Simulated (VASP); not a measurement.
# NiSb in VASP: single point with PBE

Aim: the single point of NiSb with PBE.

Everything below comes from runs of VASP 6.6.1. Logs are shortened: lines on timing, memory, paths and dates and some standing lists are left out, and cuts for length are marked.

## (1) The cell of the first run

The cell holds a cluster in a box, 2 atoms: a = 11.000 Å, b = 11.000 Å, c = 11.000 Å, α = 90.00°, β = 90.00°, γ = 90.00°.

## (2) Single point, PBE, collinear spin, ferrimagnetic start

Input file INCAR:

```
SYSTEM = NiSb
  PREC = Accurate
  ENCUT = 520
  EDIFF = 1E-6
  ISMEAR = -1
  SIGMA = 0.1
  LREAL = .FALSE.
  LASPH = .TRUE.
  NELM = 200
  ALGO = Normal
  ISIF = 2
  LWAVE = .FALSE.
  LCHARG = .FALSE.
  ISPIN = 2
  MAGMOM = 2 -1
  LORBIT = 11
  LMAXMIX = 4
  GGA = PE
  NBANDS = 18
  GGA_COMPAT = .FALSE.
```

Input file KPOINTS:

```
Automatic mesh
0
G
  1 1 1
  0 0 0
```

Input file POSCAR:

```
NiSb
1.0
   11.0000000000      0.0000000000      0.0000000000
    0.0000000000     11.0000000000      0.0000000000
    0.0000000000      0.0000000000     11.0000000000
Ni Sb
1 1
Direct
    0.4927621109      0.4941977055      0.3982198749
    0.4927621109      0.4941977055      0.6164016931
```

Potentials or basis: VASP PAW PBE potentials, release 64 (Ni, Sb).

The run is started by

```bash
$ cat potpaw_PBE.64/Ni/POTCAR potpaw_PBE.64/Sb/POTCAR > POTCAR
$ mpirun -np 1 vasp_gam > vasp.out
```

OUTCAR:

```text
SYSTEM = NiSb
   PREC = Accurate
   ENCUT = 520
   EDIFF = 1E-6
   ISMEAR = -1
   LREAL = .FALSE.
   LASPH = .TRUE.
   NELM = 200
   ISIF = 2
   ISPIN = 2
   LORBIT = 11
   GGA = PE

 ion  position               nearest neighbor table
   1  0.493  0.494  0.398-   2 2.40
   2  0.493  0.494  0.616-   1 2.40

  LATTYP: Found a simple cubic cell.
 ALAT       =    11.0000000000

  Lattice vectors:

 A1 = (  11.0000000000,   0.0000000000,   0.0000000000)
 A2 = (   0.0000000000,  11.0000000000,   0.0000000000)
 A3 = (   0.0000000000,   0.0000000000,  11.0000000000)

Analysis of symmetry for initial positions (statically):
=====================================================================
 Subroutine PRICEL returns:
 Original cell was already a primitive cell.

 Routine SETGRP: Setting up the symmetry group for a
 simple cubic supercell.

 Subroutine GETGRP returns: Found  8 space group operations
 (whereof  1 operations were pure point group operations)
 out of a pool of 48 trial point group operations.

The static configuration has the point symmetry C_1 .
 The point group associated with its full space group is C_4v.

Analysis of symmetry for dynamics (positions and initial velocities):
=====================================================================
 Subroutine PRICEL returns:
 Original cell was already a primitive cell.

 Routine SETGRP: Setting up the symmetry group for a
 simple cubic supercell.

 Subroutine GETGRP returns: Found  8 space group operations
 (whereof  1 operations were pure point group operations)
 out of a pool of 48 trial point group operations.

The dynamic configuration has the point symmetry C_1 .
 The point group associated with its full space group is C_4v.

Analysis of structural, dynamic, and magnetic symmetry:
=====================================================================
 Subroutine PRICEL returns:
 Original cell was already a primitive cell.

 Routine SETGRP: Setting up the symmetry group for a
 simple cubic supercell.

 Subroutine GETGRP returns: Found  8 space group operations
 (whereof  1 operations were pure point group operations)
 out of a pool of 48 trial point group operations.

The overall configuration has the point symmetry C_1 .
 The point group associated with its full space group is C_4v.

 Subroutine INISYM returns: Found  8 space group operations
 (whereof  1 operations are pure point group operations),
 and found     1 'primitive' translations

----------------------------------------------------------------------------------------

                                     Primitive cell

  volume of cell :    1331.0000

  direct lattice vectors                    reciprocal lattice vectors
    11.000000000  0.000000000  0.000000000     0.090909091  0.000000000  0.000000000
     0.000000000 11.000000000  0.000000000     0.000000000  0.090909091  0.000000000
     0.000000000  0.000000000 11.000000000     0.000000000  0.000000000  0.090909091

  length of vectors
    11.000000000 11.000000000 11.000000000     0.090909091  0.090909091  0.090909091

  position of ions in fractional coordinates (direct lattice)
     0.492762111  0.494197705  0.398219875
     0.492762111  0.494197705  0.616401693

  ion indices of the primitive-cell ions
   primitive index   ion index
                 1           1
                 2           2

----------------------------------------------------------------------------------------

 KPOINTS: Automatic mesh

Automatic generation of k-mesh.
 Grid dimensions read from file:
 generate k-points for:    1    1    1

 Generating k-lattice:

  Cartesian coordinates                     Fractional coordinates (reciprocal lattice)
     0.090909091  0.000000000  0.000000000     1.000000000  0.000000000  0.000000000
     0.000000000  0.090909091  0.000000000     0.000000000  1.000000000  0.000000000
     0.000000000  0.000000000  0.090909091     0.000000000  0.000000000  1.000000000

  Length of vectors
     0.090909091  0.090909091  0.090909091

  Shift w.r.t. Gamma in fractional coordinates (k-lattice)
     0.000000000  0.000000000  0.000000000

 Subroutine IBZKPT returns following result:
 ===========================================

 Found      1 irreducible k-points:

 Following reciprocal coordinates:
            Coordinates               Weight
  0.000000  0.000000  0.000000      1.000000
   k-points           NKPTS =      1   k-points in BZ     NKDIM =      1   number of bands    NBANDS=     18
   number of dos      NEDOS =    301   number of ions     NIONS =      2
   total plane-waves  NPLWV = 592704
   dimension x,y,z NGX =    84 NGY =   84 NGZ =   84
   dimension x,y,z NGXF=   168 NGYF=  168 NGZF=  168
   ions per type =               1   1
   NGX,Y,Z   is equivalent  to a cutoff of  12.70, 12.70, 12.70 a.u.
   NGXF,Y,Z  is equivalent  to a cutoff of  25.39, 25.39, 25.39 a.u.
 SYSTEM =  NiSb
   PREC   = accura    normal or accurate (medium, high low for compatibility)
   ISTART =      0    job   : 0-new  1-cont  2-samecut
   ICHARG =      2    charge: 1-file 2-atom 10-const
   ISPIN  =      2    spin polarized calculation?
   LNONCOLLINEAR =      F non collinear calculations
   LSORBIT =      F    spin-orbit coupling
   LASPH  =      T    aspherical Exc in radial PAW
   ENCUT  =  520.0 eV  38.22 Ry    6.18 a.u.  20.45 20.45 20.45*2*pi/ulx,y,z
   NELM   =    200;   NELMIN=  2; NELMDL= -5     # of ELM steps
   EDIFF  = 0.1E-05   stopping-criterion for ELM
   LREAL  =      F    real-space projection
   EDIFFG = 0.1E-04   stopping-criterion for IOM
   NSW    =      0    number of steps for IOM
   IBRION =     -1    ionic relax: 0-MD 1-quasi-New 2-CG
   NFREE  =      0    steps in history (QN), initial steepest desc. (CG)
   ISIF   =      2    stress and relaxation
   ISYM   =      2    0-nonsym 1-usesym 2-fastsym
   POTIM  = 0.5000    time-step for ionic-motion
   TEBEG  =    0.0;   TEEND  =   0.0 temperature during run
   PSTRESS=    0.0 pullay stress
   NELECT =      15.0000    total number of electrons
   NUPDOWN=      -1.0000    fix difference up-down
   EMIN   =  10.00;   EMAX   =-10.00  energy-range for DOS
   EFERMI =   0.00;   METHOD = LEGACY
   ISMEAR =    -1;   SIGMA  =   0.10  broadening in eV -4-tet -1-fermi 0-gaus
   EFERMI_NEDOS =   21; number of points for ismear=-14 and -15
   IALGO  =     38    algorithm
   IMIX   =      4    mixing-type and parameters
     AMIX     =   0.40;   BMIX     =  1.00
     AMIX_MAG =   1.60;   BMIX_MAG =  1.00
  volume/ion in A,a.u.               =     665.50      4491.02
  Fermi-wavevector in a.u.,A,eV,Ry     =   0.367039  0.693604  1.832948  0.134718
  Thomas-Fermi vector in A             =   1.291844
   LORBIT       =     11    0 simple, 1 ext, 2 COOP (PROOUT), +10 PAW based schemes
   GGA     = PE    functional components
   LHFCALC =     F    Hartree Fock is set to
   AEXX    =    0.0000 exact exchange contribution
   IVDW    =     0    specifies the selected vdW correction
   LEPSILON=     F    determine dielectric tensor
   LRPA    =     F    only Hartree local field effects (RPA)
 spin polarized calculation
  energy-cutoff  :      520.00
  volume of cell :     1331.00
 maximum number of plane-waves:     17913
 NGX is ok and might be reduce to    84

 number of electron      14.9999999 magnetization       1.8323147

 Free energy of the ion-electron system (eV)
  ---------------------------------------------------
  ext. energy  EPLUGINS =         0.00000000
  ---------------------------------------------------
  free energy    TOTEN  =        -4.78767984 eV

  energy without entropy =       -4.54837296  energy(sigma->0) =       -4.66802640

 E-fermi :  -4.2232     XC(G=0):  -1.0631

 val. band max:       -4.3121841213   @ k =   0.0000   0.0000   0.0000
 cond. band min:      -3.4520591132   @ k =   0.0000   0.0000   0.0000
 fundamental gap:      0.8601250082
 Fermi energy:        -4.2232141719

 spin component 1

 k-point     1 :       0.0000    0.0000    0.0000
  band No.  band energies     occupation
      1     -12.6186      1.00000
      2      -6.0760      1.00000
      3      -5.6841      1.00000
      4      -5.6841      1.00000
      5      -5.0960      0.99984
      6      -5.0959      0.99984
[... 10 lines left out ...]
     17       1.1101      0.00000
     18       1.1101      0.00000
 Fermi energy:        -4.2232141719

 spin component 2

 k-point     1 :       0.0000    0.0000    0.0000
  band No.  band energies     occupation
      1     -12.0120      1.00000
      2      -5.7544      1.00000
      3      -4.9708      0.99943
      4      -4.9708      0.99943
      5      -4.5078      0.94510
      6      -4.3745      0.81954
[... 10 lines left out ...]
     17       1.3302      0.00000
     18       1.3302      0.00000

------------------------ aborting loop because EDIFF is reached ----------------------------------------

  FORCE on cell =-STRESS in cart. coord.  units (eV):
  Direction    XX          YY          ZZ          XY          YZ          ZX
  --------------------------------------------------------------------------------------
  -------------------------------------------------------------------------------------
  Total        0.0006299      0.0006299     -2.5519046      0.0000000      0.0000000      0.0000000
  in kB        0.0007582      0.0007582     -3.0718285      0.0000000      0.0000000      0.0000000
  external PRESSURE =      -1.0234373 kB  Pullay stress =       0.0000000 kB

 VOLUME and BASIS-vectors are now :
 -----------------------------------------------------------------------------
  energy-cutoff  :      520.00
  volume of cell :     1331.00
      direct lattice vectors                 reciprocal lattice vectors
    11.000000000  0.000000000  0.000000000     0.090909091  0.000000000  0.000000000
     0.000000000 11.000000000  0.000000000     0.000000000  0.090909091  0.000000000
     0.000000000  0.000000000 11.000000000     0.000000000  0.000000000  0.090909091

 POSITION                                       TOTAL-FORCE (eV/Angst)
 -----------------------------------------------------------------------------------
      5.42038      5.43617      4.38042         0.000000      0.000000      1.072904
      5.42038      5.43617      6.78042        -0.000000      0.000000     -1.072904
 -----------------------------------------------------------------------------------
    total drift:                               -0.000168      0.000023      0.000342

  FREE ENERGIE OF THE ION-ELECTRON SYSTEM (eV)
  ---------------------------------------------------
  free  energy   TOTEN  =        -4.7876798368 eV

  energy  without entropy=       -4.5483729563  energy(sigma->0) =       -4.66802640

 total charge

# of ion       s       p       d       tot
------------------------------------------
    1        0.495   0.072   8.382   8.948
    2        1.217   1.121   0.014   2.351
--------------------------------------------------
tot          1.711   1.193   8.395  11.300

 magnetization (x)

# of ion       s       p       d       tot
------------------------------------------
    1        0.000   0.012   0.695   0.706
    2       -0.002   0.377  -0.001   0.374
--------------------------------------------------
tot         -0.002   0.388   0.694   1.081
```

Run time: 4.5 min. Hardware: 1 thread of Intel Xeon 8481C, shared host; peak memory 1.4 GiB.

What came out:

* Free energy: -4.7877 eV
* Largest force: 1.073 eV/Å
* Gap between the frontier levels: 0.86 eV
* Net moment: 1.83 μB per cell
* Site moments: Ni +0.71; Sb +0.37 μB
* Valence electrons inside the program's atomic spheres: Ni 8.95; Sb 2.35

Forces in eV/Å, atoms in the order of the input:
```
Ni   0.000  0.000  1.073
Sb   0.000  0.000 -1.073
```

Levels at points of the mesh, in eV from the valence-band top:
Spin up:
| k point | band 6 | band 7 | band 8 | band 9 | band 10 | band 11 | band 12 | band 13 |
| --- | --- | --- | --- | --- | --- | --- | --- | --- |
| (0.00, 0.00, 0.00) | -0.78 | -0.59 | 0.00 | 0.00 | 1.78 | 4.19 | 4.23 | 4.23 |
Spin down:
```csv
k point,band 5,band 6,band 7,band 8,band 9,band 10
"(0.00, 0.00, 0.00)",-0.20,-0.06,-0.06,0.86,0.86,2.01
```

Caveat: spin-orbit coupling is left out, which moves the levels of the heavy elements.
